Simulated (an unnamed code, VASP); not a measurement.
# One calculation of HgTe, two programs

```
Hg Te
1.0
     4.65544    0.00000    0.00000
    -2.32772    4.03173    0.00000
     0.00000    0.00000   10.42319
Hg Te
3 3
Direct
  0.31614 0.31614 0.00000
  0.00000 0.68386 0.66667
  0.68386 0.00000 0.33333
  0.48557 0.48557 0.50000
  0.00000 0.51443 0.16667
  0.51443 0.00000 0.83333
```

Alike in both runs: task single point; functional r2SCAN; k mesh 6 × 6 × 4; occupations gaussian, width 0.02 eV; non-collinear spin, spin-orbit coupling.

|  | VASP | unnamed code |
| --- | --- | --- |
| version | VASP 6.6.1 | unnamed code |
| potentials or method | VASP PAW PBE potentials, release 64 (Hg, Te), cutoff 550 eV | plane waves, PAW |
| valence electrons in the cell | 54 | 108 |

```csv
,VASP,unnamed code,unnamed code less VASP
pressure (GPa),-0.2,-0.5,-0.31
"traceless stress, the component that is largest in VASP (GPa)",-0.14,-0.18,-0.041
rms of the force components (eV/Å),0.010,0.036,+0.0256
net moment per atom (μB),0.00,0.00,0.000
```

VASP's potentials were made for PBE, not for r2SCAN. Atom by atom the forces differ by 0.026 eV/Å (rms over components). VASP's potentials hold 54 valence electrons a cell and the unnamed code's 108, so a difference there can come from the potentials and not from the codes.

Run times:

|  | VASP | unnamed code |
| --- | --- | --- |
| wall time | not given | 13 min |
| run on | 1 MPI rank | 1 thread |
| processor | AMD EPYC 7R13 (Zen 3) | AMD EPYC (Zen 3) |
| GPUs | 1 NVIDIA H100 GPU | none |
| launch command | `mpirun -np 1 vasp_ncl > vasp.out` | `dft run input.yaml --threads 1 --pin off --max-ram 2560MiB --backend cpu --events-out ev --progress --plain --runs-dir out` |

Each run was timed once on a shared host, so it is rough. A run may also have computed things that aren't shown. The unnamed code was a development build. These times show the scale of the cost.
